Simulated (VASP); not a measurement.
Runs of VASP 6.6.1 on BP. The structure is that of space group F-43m (No. 216), or close to it. The cells are those of the table. 

| level | cell | k mesh | smearing | gap on the mesh (eV) | pressure (GPa) |
| --- | --- | --- | --- | --- | --- |
| PBE | a = 3.128 Å, angles 60.0°, 2 atoms | 10 × 10 × 10 | fermi-dirac 0.02 eV | 1.13 | (b) |
| PBE | a = 3.218, b = 3.218, c = 3.240 Å, angles 59.8, 59.8, 60.5°, 2 atoms | 10 × 10 × 10 | fermi-dirac 0.02 eV | 1.05 | (c) |
| PBE | a = 3.208 Å, angles 60.0°, 2 atoms | 10 × 10 × 10 | fermi-dirac 0.02 eV | 1.24 | 1.0 |
| PBE | a = 3.205 Å, angles 59.7°, 2 atoms | 6 × 6 × 6 | gaussian 0.01 eV | 1.29 | (a) |
| r2SCAN | a = 3.128 Å, angles 60.0°, 2 atoms | 10 × 10 × 10 | gaussian 0.01 eV | 1.34 | 14.2 |
| PBE | a = 3.208 Å, angles 60.0°, 2 atoms | 6 × 6 × 6 | gaussian 0.01 eV | 1.33 | 1.2 |
| r2SCAN | a = 3.208 Å, angles 60.0°, 2 atoms | 10 × 10 × 10 | gaussian 0.01 eV | 1.45 | -0.5 |
| PBE | a = 3.128 Å, angles 60.0°, 2 atoms | 6 × 6 × 6 | gaussian 0.01 eV | 1.17 | 15.7 |
| PBE | a = 3.165 Å, angles 60.9°, 2 atoms | 6 × 6 × 6 | gaussian 0.01 eV | 1.12 | 4.7 |
| PBE | a = 3.218, b = 3.218, c = 3.240 Å, angles 59.8, 59.8, 60.5°, 2 atoms | 6 × 6 × 6 | gaussian 0.01 eV | 1.17 | -1.4 |

Alike in all rows: task single point; potentials or basis VASP PAW PBE potentials, release 64 (B, P); no spin polarisation; cutoff (eV) 520.

Fill in the values left out.

(a) 2.7; (b) 15.6; (c) -1.5.

Caveats: the PAW data sets were made with another functional, which shifts forces and pressure a little (some runs).

A k mesh can miss the band edges.

Wall-clock times with 2 atoms in the input: PBE single point (8 runs), 1.9 to 7.1 s each; r2SCAN single point (2 runs), 13 to 16 s each. They ran on one MPI rank of Intel Xeon 6975P-C (Granite Rapids). Launch command: `mpirun -np 1 vasp_std > vasp.out`. The times give a sense of scale, and aren't a controlled comparison. The hosts were shared, so the times are rough.
